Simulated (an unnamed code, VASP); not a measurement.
**One calculation of MgSe, two programs**

```
Mg Se
1.0
     4.01337    0.00000    0.00000
     0.00000    5.67576    0.00000
     0.00000    0.00000    4.39877
Mg Se
2 2
Direct
  0.00000 0.98942 0.99999
  0.50000 0.48942 0.49999
  0.50000 0.26058 0.99999
  0.00000 0.76058 0.49999
```

Alike in both runs: task single point; functional PBEsol; k mesh 8 × 6 × 6; occupations gaussian, width 0.02 eV; no spin polarisation.

|  | VASP | unnamed code |
| --- | --- | --- |
| version | VASP 6.6.1 | unnamed code |
| potentials or method | VASP PAW PBE potentials, release 64 (Mg, Se), cutoff 600 eV | scalar-relativistic, plane waves, PAW |
| valence electrons in the cell | 16 | 52 |

|  | VASP | unnamed code | unnamed code less VASP |
| --- | --- | --- | --- |
| gap on the k mesh at the Fermi level (eV) | 2.33 | 2.33 | -0.001 |
| least direct gap on the mesh (eV) | 2.33 | 2.33 | -0.001 |
| pressure (GPa) | 1.9 | 1.9 | -0.03 |

VASP's potentials were made for PBE, not for PBEsol, and the unnamed code warns of the same on its side. VASP's potentials hold 16 valence electrons a cell and the unnamed code's 52, so a difference there can come from the potentials and not from the codes.

How long it took:

- unnamed code: 3.5 s of wall time on 6 threads of an Intel Xeon 6975P-C (Granite Rapids), started by `dft run input.yaml --threads 6 --pin off --max-ram 17408MiB --backend cpu --events-out ev --progress --plain --runs-dir out`.

Each time is that of a single run on a shared host, so it is rough. A time includes anything else that the run computed. The unnamed code was a development build. These times show the scale of the cost.
